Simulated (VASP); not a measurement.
# AlN (Fm-3m) in VASP: single point with HSE06

Aim: the single point of AlN with HSE06.

All numbers are computed with VASP 6.6.1; they aren't measurements. Logs are shortened: lines on timing, memory, paths and dates and some standing lists are left out, and cuts for length are marked.

## Step 1: The cell of the first run

The structure is cubic, space group Fm-3m (No. 225). The conventional cell has a = 4.045 Å, b = 4.045 Å, c = 4.045 Å, α = 90.00°, β = 90.00°, γ = 90.00°. Al (site symmetry m-3m) has 6 N at 2.02 Å within 2.7 Å. N (site symmetry m-3m) has 6 Al at 2.02 Å within 2.7 Å.

## Step 2: Single point, HSE06

POSCAR reads:

```
AlN
1.0
    0.0000000000      2.0222575202      2.0222575202
    2.0222575202      0.0000000000      2.0222575202
    2.0222575202      2.0222575202      0.0000000000
Al N
1 1
Direct
    0.5000000000      0.5000000000      0.5000000000
    0.0000000000      0.0000000000      0.0000000000
```

INCAR.step1 reads:

```
ALGO     = Normal         # electronic algorithm
EDIFF    = 1E-5           # SCF threshold, eV
ENCUT    = 520            # plane-wave cutoff, eV
GGA      = PE             # functional
GGA_COMPAT= False        
ISIF     = 2              # what is computed and relaxed
ISMEAR   = 0              # smearing method
LASPH    = True           # aspherical terms in the spheres
LCHARG   = False          # write CHGCAR
LREAL    = False          # projectors in reciprocal space
LWAVE    = True           # write WAVECAR
NBANDS   = 11             # bands
NELM     = 120            # most SCF steps
PREC     = Accurate       # precision mode
SIGMA    = 0.01           # smearing width, eV
```

INCAR.step2 reads:

```
ALGO     = Normal         # electronic algorithm
EDIFF    = 1E-6           # SCF threshold, eV
ENCUT    = 520            # plane-wave cutoff, eV
GGA      = PE             # functional
GGA_COMPAT= False        
HFSCREEN = 0.2079         # screening, 1/A
ISIF     = 2              # what is computed and relaxed
ISMEAR   = 0              # smearing method
ISTART   = 1            
LASPH    = True           # aspherical terms in the spheres
LCHARG   = False          # write CHGCAR
LHFCALC  = True           # exact exchange
LREAL    = False          # projectors in reciprocal space
LWAVE    = False          # write WAVECAR
NBANDS   = 11             # bands
NELM     = 120            # most SCF steps
PREC     = Accurate       # precision mode
PRECFOCK = Normal       
SIGMA    = 0.01           # smearing width, eV
```

KPOINTS reads:

```
k-points
0
Gamma
  6 6 6
```

Potentials or basis: VASP PAW PBE potentials, release 64 (Al, N).

Run with:

```sh
cat potpaw_PBE.64/Al/POTCAR potpaw_PBE.64/N/POTCAR > POTCAR
cp INCAR.step1 INCAR
mpirun -np 1 vasp_std > vasp.out
cp INCAR.step2 INCAR
mpirun -np 1 vasp_std > vasp.out
```

OUTCAR:

```text
EDIFF = 1E-6
   ENCUT = 520
   GGA = PE
   HFSCREEN = 0.2079
   ISIF = 2
   ISMEAR = 0
   ISTART = 1
   LASPH = True
   LHFCALC = True
   LREAL = False
   NELM = 120
   PREC = Accurate
   PRECFOCK = Normal

 ion  position               nearest neighbor table
   1  0.500  0.500  0.500-   2 2.02   2 2.02   2 2.02   2 2.02   2 2.02   2 2.02
   2  0.000  0.000  0.000-   1 2.02   1 2.02   1 2.02   1 2.02   1 2.02   1 2.02

  LATTYP: Found a face centered cubic cell.
 ALAT       =     4.0445150404

  Lattice vectors:

 A1 = (   0.0000000000,   2.0222575202,   2.0222575202)
 A2 = (   2.0222575202,   0.0000000000,   2.0222575202)
 A3 = (   2.0222575202,   2.0222575202,   0.0000000000)

Analysis of symmetry for initial positions (statically):
=====================================================================
 Subroutine PRICEL returns:
 Original cell was already a primitive cell.

 Routine SETGRP: Setting up the symmetry group for a
 face centered cubic supercell.

 Subroutine GETGRP returns: Found 48 space group operations
 (whereof 48 operations were pure point group operations)
 out of a pool of 48 trial point group operations.

The static configuration has the point symmetry O_h .

Analysis of symmetry for dynamics (positions and initial velocities):
=====================================================================
 Subroutine PRICEL returns:
 Original cell was already a primitive cell.

 Routine SETGRP: Setting up the symmetry group for a
 face centered cubic supercell.

 Subroutine GETGRP returns: Found 48 space group operations
 (whereof 48 operations were pure point group operations)
 out of a pool of 48 trial point group operations.

The dynamic configuration has the point symmetry O_h .

 Subroutine INISYM returns: Found 48 space group operations
 (whereof 48 operations are pure point group operations),
 and found     1 'primitive' translations

----------------------------------------------------------------------------------------

                                     Primitive cell

  volume of cell :      16.5401

  direct lattice vectors                    reciprocal lattice vectors
     0.000000000  2.022257520  2.022257520    -0.247248432  0.247248432  0.247248432
     2.022257520  0.000000000  2.022257520     0.247248432 -0.247248432  0.247248432
     2.022257520  2.022257520  0.000000000     0.247248432  0.247248432 -0.247248432

  length of vectors
     2.859904012  2.859904012  2.859904012     0.428246845  0.428246845  0.428246845

  position of ions in fractional coordinates (direct lattice)
     0.500000000  0.500000000  0.500000000
     0.000000000  0.000000000  0.000000000

  ion indices of the primitive-cell ions
   primitive index   ion index
                 1           1
                 2           2

----------------------------------------------------------------------------------------

 KPOINTS: k-points

Automatic generation of k-mesh.
 Grid dimensions read from file:
 generate k-points for:    6    6    6

 Generating k-lattice:

  Cartesian coordinates                     Fractional coordinates (reciprocal lattice)
    -0.041208072  0.041208072  0.041208072     0.166666667  0.000000000  0.000000000
     0.041208072 -0.041208072  0.041208072     0.000000000  0.166666667  0.000000000
     0.041208072  0.041208072 -0.041208072     0.000000000  0.000000000  0.166666667

  Length of vectors
     0.071374474  0.071374474  0.071374474

  Shift w.r.t. Gamma in fractional coordinates (k-lattice)
     0.000000000  0.000000000  0.000000000

 Subroutine IBZKPT returns following result:
 ===========================================

 Found     16 irreducible k-points:

 Following reciprocal coordinates:
            Coordinates               Weight
  0.000000  0.000000  0.000000      1.000000
  0.166667  0.000000  0.000000      8.000000
  0.333333  0.000000  0.000000      8.000000
  0.500000  0.000000  0.000000      4.000000
  0.166667  0.166667  0.000000      6.000000
  0.333333  0.166667  0.000000     24.000000
[... 8 lines left out ...]
 -0.333333  0.333333  0.166667     24.000000
 -0.333333  0.500000  0.166667     12.000000
   k-points           NKPTS =     16   k-points in BZ     NKDIM =    216   number of bands    NBANDS=     11
   number of dos      NEDOS =    301   number of ions     NIONS =      2
   total plane-waves  NPLWV =  13824
   dimension x,y,z NGX =    24 NGY =   24 NGZ =   24
   dimension x,y,z NGXF=    48 NGYF=   48 NGZF=   48
   ions per type =               1   1
   NGX,Y,Z   is equivalent  to a cutoff of  13.95, 13.95, 13.95 a.u.
   NGXF,Y,Z  is equivalent  to a cutoff of  27.90, 27.90, 27.90 a.u.
 SYSTEM =  unknown system
   PREC   = accura    normal or accurate (medium, high low for compatibility)
   ISTART =      1    job   : 0-new  1-cont  2-samecut
   ICHARG =      0    charge: 1-file 2-atom 10-const
   ISPIN  =      1    spin polarized calculation?
   LNONCOLLINEAR =      F non collinear calculations
   LSORBIT =      F    spin-orbit coupling
   LASPH  =      T    aspherical Exc in radial PAW
   ENCUT  =  520.0 eV  38.22 Ry    6.18 a.u.   5.32  5.32  5.32*2*pi/ulx,y,z
   NELM   =    120;   NELMIN=  2; NELMDL=  0     # of ELM steps
   EDIFF  = 0.1E-05   stopping-criterion for ELM
   LREAL  =      F    real-space projection
   EDIFFG = 0.1E-04   stopping-criterion for IOM
   NSW    =      0    number of steps for IOM
   IBRION =     -1    ionic relax: 0-MD 1-quasi-New 2-CG
   NFREE  =      0    steps in history (QN), initial steepest desc. (CG)
   ISIF   =      2    stress and relaxation
   ISYM   =      3    0-nonsym 1-usesym 2-fastsym
   POTIM  = 0.5000    time-step for ionic-motion
   TEBEG  =    0.0;   TEEND  =   0.0 temperature during run
   PSTRESS=    0.0 pullay stress
   NELECT =       8.0000    total number of electrons
   NUPDOWN=      -1.0000    fix difference up-down
   EMIN   =  10.00;   EMAX   =-10.00  energy-range for DOS
   EFERMI =   0.00;   METHOD = LEGACY
   ISMEAR =     0;   SIGMA  =   0.01  broadening in eV -4-tet -1-fermi 0-gaus
   EFERMI_NEDOS =   21; number of points for ismear=-14 and -15
   IALGO  =     38    algorithm
   IMIX   =      1    mixing-type and parameters
     AMIX     =   0.40;   BMIX     =  1.00
     AMIX_MAG =   1.60;   BMIX_MAG =  1.00
  volume/ion in A,a.u.               =       8.27        55.81
  Fermi-wavevector in a.u.,A,eV,Ry     =   1.285065  2.428420 22.468547  1.651392
  Thomas-Fermi vector in A             =   2.417221
   LORBIT       =      0    0 simple, 1 ext, 2 COOP (PROOUT), +10 PAW based schemes
   GGA     = PE    functional components
   LHFCALC =     T    Hartree Fock is set to
   PRECFOCK=normal    Normal, Fast or Accurate (Low or Medium for compatibility)
   ENCUT4O =  -1.0   cutoff for four orbital integrals eV
   NKREDX  =     1    reduce k-point grid by
   NKREDY  =     1    reduce k-point grid by
   NKREDZ  =     1    reduce k-point grid by
   AEXX    =    0.2500 exact exchange contribution
   HFSCREEN=    0.2079 screening length (either q_TF or 0.3 A-1)
   HFSCREENC=   0.2079 screening length for correlation (either q_TF or 0.3 A-1)
   ENCUTFOCK=  -1.0 apply spherical cutoff to Coloumb kernel
   IVDW    =     0    specifies the selected vdW correction
   LEPSILON=     F    determine dielectric tensor
   LRPA    =     F    only Hartree local field effects (RPA)
 non-spin polarized calculation
 Gauss-broadening in eV      SIGMA  =   0.01
  energy-cutoff  :      520.00
  volume of cell :       16.54
 maximum number of plane-waves:       459
 NGX is ok and might be reduce to    24

 number of electron       7.9999999 magnetization

 Free energy of the ion-electron system (eV)
  ---------------------------------------------------
  ext. energy  EPLUGINS =         0.00000000
  ---------------------------------------------------
  free energy    TOTEN  =       -17.12878944 eV

  energy without entropy =      -17.12878944  energy(sigma->0) =      -17.12878944

 E-fermi :   9.2257     XC(G=0): -10.0528

 val. band max:        9.0956518687   @ k =   0.0000   0.0000   0.0000
 cond. band min:      15.0555717333   @ k =   0.5000   0.5000   0.0000
 fundamental gap:      5.9599198645
 Fermi energy:         9.2256759615

 k-point     1 :       0.0000    0.0000    0.0000
  band No.  band energies     occupation
      1     -10.1164      2.00000
      2       9.0957      2.00000
      3       9.0957      2.00000
      4       9.0957      2.00000
      5      16.2803      0.00000
      6      22.8940      0.00000
      7      22.8940      0.00000
      8      22.8940      0.00000
      9      28.0757      0.00000
     10      28.7934      0.00000
     11      28.7934      0.00000

 k-point     2 :       0.1667    0.0000    0.0000
  band No.  band energies     occupation
      1      -9.5133      2.00000
      2       6.5219      2.00000
      3       8.7646      2.00000
      4       8.7646      2.00000
      5      17.4872      0.00000
      6      21.4915      0.00000
      7      23.4712      0.00000
      8      23.4712      0.00000
      9      26.4915      0.00000
     10      26.4915      0.00000
     11      28.9445      0.00000

 k-point     3 :       0.3333    0.0000    0.0000
  band No.  band energies     occupation
      1      -7.9102      2.00000
      2       2.3562      2.00000
      3       8.1907      2.00000
      4       8.1907      2.00000
      5      17.0562      0.00000
      6      22.3618      0.00000
      7      22.3618      0.00000
      8      23.2452      0.00000
      9      27.5606      0.00000
     10      28.9030      0.00000
     11      28.9030      0.00000
[... 155 lines left out ...]
 k-point    15 :      -0.3333    0.3333    0.1667
  band No.  band energies     occupation
      1      -5.7954      2.00000
      2       1.7528      2.00000
      3       3.9852      2.00000
      4       6.2016      2.00000
      5      18.8217      0.00000
      6      20.0677      0.00000
      7      22.5579      0.00000
      8      24.0787      0.00000
      9      29.1350      0.00000
     10      30.4418      0.00000
     11      36.1232      0.00000

 k-point    16 :      -0.3333    0.5000    0.1667
  band No.  band energies     occupation
      1      -5.4718      2.00000
      2       1.9230      2.00000
      3       4.1998      2.00000
      4       5.1646      2.00000
      5      17.5355      0.00000
      6      18.9173      0.00000
      7      23.7101      0.00000
      8      24.6389      0.00000
      9      29.3213      0.00000
     10      32.8451      0.00000
     11      36.2922      0.00000

------------------------ aborting loop because EDIFF is reached ----------------------------------------

  FORCE on cell =-STRESS in cart. coord.  units (eV):
  Direction    XX          YY          ZZ          XY          YZ          ZX
  --------------------------------------------------------------------------------------
  -------------------------------------------------------------------------------------
  Total       -0.2918107     -0.2918107     -0.2918107      0.0000000      0.0000000      0.0000000
  in kB      -28.2665289    -28.2665289    -28.2665289      0.0000000      0.0000000      0.0000000
  external PRESSURE =     -28.2665289 kB  Pullay stress =       0.0000000 kB

 VOLUME and BASIS-vectors are now :
 -----------------------------------------------------------------------------
  energy-cutoff  :      520.00
  volume of cell :       16.54
      direct lattice vectors                 reciprocal lattice vectors
     0.000000000  2.022257520  2.022257520    -0.247248432  0.247248432  0.247248432
     2.022257520  0.000000000  2.022257520     0.247248432 -0.247248432  0.247248432
     2.022257520  2.022257520  0.000000000     0.247248432  0.247248432 -0.247248432

 POSITION                                       TOTAL-FORCE (eV/Angst)
 -----------------------------------------------------------------------------------
      2.02226      2.02226      2.02226         0.000000      0.000000     -0.000000
      0.00000      0.00000      0.00000        -0.000000     -0.000000      0.000000
 -----------------------------------------------------------------------------------
    total drift:                                0.000003      0.000006      0.000006

  FREE ENERGIE OF THE ION-ELECTRON SYSTEM (eV)
  ---------------------------------------------------
  free  energy   TOTEN  =       -17.1287894413 eV

  energy  without entropy=      -17.1287894413  energy(sigma->0) =      -17.12878944
```

It took 3 min on 1 thread of Intel Xeon Platinum 8375C at 2.90GHz (Ice Lake), shared host; peak memory 0.24 GiB.

Results:

```
Free energy            : -17.1288 eV
Pressure               : -2.8 GPa
Band gap on the k mesh : 5.96 eV (least direct gap 7.18 eV)
```

Caveat: the k points lie up to 0.45 Å⁻¹ apart; the PAW data sets were made with another functional, which shifts forces and pressure a little. A k mesh can miss the band edges.
